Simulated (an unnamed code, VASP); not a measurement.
## Two plane-wave programs on Cs

```xyz
2
Lattice="5.6426 0.0000 0.0000 -2.8213 4.8866 0.0000 0.0000 0.0000 9.0099" Properties=species:S:1:pos:R:3 pbc="T T T"
Cs    0.0000    3.2577    2.2525
Cs    2.8213    1.6289    6.7574
```

Alike in both runs: task single point; functional r2SCAN; k mesh 6 × 6 × 2; occupations gaussian, width 0.15 eV; no spin polarisation.

```csv
,VASP,unnamed code
version,VASP 6.6.1,unnamed code
potentials or method,"VASP PAW PBE potentials, release 64 (Cs_sv)","scalar-relativistic, plane waves, PAW"
plane-wave cutoff (eV),520,500
valence electrons in the cell,18,18
```

|  | VASP | unnamed code | unnamed code less VASP |
| --- | --- | --- | --- |
| gap on the k mesh at the Fermi level (eV) | none | none | - |
| pressure (GPa) | 0.0 | 0.0 | +0.01 |

VASP's potentials were made for PBE, not for r2SCAN. A gap of «none» marks a metal or a gap that the smearing closes.

Spin-orbit coupling is off throughout.

Run times:

- unnamed code: 20 s of wall time on 1 thread of an Arm Neoverse N1, started by `dft run input.yaml --threads 1 --pin off --max-ram 1536MiB --backend cpu --events-out ev --progress --plain --runs-dir out`.

Each run was timed once on a host shared with other jobs, which can slow it. A time includes anything else that the run computed. The unnamed code was a development build. These times show the scale of the cost.
